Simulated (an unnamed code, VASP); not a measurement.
## Ir in VASP and in the unnamed code

Contents of POSCAR:

```
Ir
1.0
   -2.4111055726      2.4111055726      1.3673672384
    2.4111055726     -2.4111055726      1.3673672384
    2.4111055726      2.4111055726     -1.3673672384
Ir
2
Direct
    0.0000000000      0.0000000000      0.0000000000
    0.7500000000      0.2500000000      0.5000000000
```

Contents of INCAR.step1:

```
SYSTEM = Ir
PREC = Accurate
ENCUT = 550
ISMEAR = 0
SIGMA = 0.1
LREAL = .FALSE.
LASPH = .TRUE.
NELM = 120
GGA = PE
ALGO = Normal
EDIFF = 1E-5
LWAVE = .TRUE.
LCHARG = .FALSE.
GGA_COMPAT = .FALSE.
IBRION = 2
ISIF = 3
EDIFFG = -0.005
NELMIN = 4
NSW = 100
KPAR = 4
```

INCAR.step2

```
SYSTEM = Ir
PREC = Accurate
ENCUT = 550
EDIFF = 1E-7
ISMEAR = 0
SIGMA = 0.1
LREAL = .FALSE.
LASPH = .TRUE.
NELM = 120
ALGO = Normal
ISIF = 3
LWAVE = .FALSE.
LCHARG = .FALSE.
METAGGA = R2SCAN
LMIXTAU = .TRUE.
IBRION = 2
NSW = 100
EDIFFG = -0.01
ISTART = 1
GGA_COMPAT = .FALSE.
NELMIN = 4
KPAR = 4
```

KPOINTS

```
Automatic mesh
0
G
  24 24 24
  0 0 0
```

Input for the unnamed code:

```yaml
crystal:
  lattice:
    - [-2.4111055726, 2.4111055726, 1.3673672384]
    - [2.4111055726, -2.4111055726, 1.3673672384]
    - [2.4111055726, 2.4111055726, -1.3673672384]
  atoms:
    - { symbol: Ir, position: [0.0, 0.0, 0.0] }
    - { symbol: Ir, position: [0.75, 0.25, 0.5] }
basis:
  ecutwfc: 500
kpoints:
  mp_grid: { grid: [24, 24, 24] }
hamiltonian:
  xc: r2scan
scf:
  occupations: { method: gaussian, width: 0.1 }
output:
  forces: true
  stress: true
  eigenvalues: true
relax:
  adjacent_minimum: "off"
  f_tol: 0.01
  max_steps: 80
  cell: { stress_tol: 0.05 }
```

Alike in both runs: task relaxation of cell and atoms; functional r2SCAN; k mesh 24 × 24 × 24; occupations gaussian, width 0.1 eV; no spin polarisation.

|  | VASP | unnamed code |
| --- | --- | --- |
| version | VASP 6.6.1 | unnamed code |
| potentials or method | VASP PAW PBE potentials, release 64 (Ir) | scalar-relativistic, plane waves, PAW |
| plane-wave cutoff (eV) | 550 | 500 |
| valence electrons in the cell | 18 | 34 |

The unnamed code gave:

```
gap on the k mesh at the Fermi level, each at its own relaxed structure (eV)  : none
relaxed volume (Å³/atom)                                                      : 15.90
relaxed length of the cell vector where the two differ most in proportion (Å) : 3.672
```

Problem. What did VASP give for the same quantities?

Solution. gap on the k mesh at the Fermi level, each at its own relaxed structure (eV): none; relaxed volume (Å³/atom): 16.00; relaxed length of the cell vector where the two differ most in proportion (Å): 3.680.

VASP's potentials were made for PBE, not for r2SCAN. A gap of «none» marks a metal or a gap that the smearing closes. VASP's potentials hold 18 valence electrons a cell and the unnamed code's 34, so a difference there can come from the potentials and not from the codes.

Neither program's run includes spin-orbit coupling.
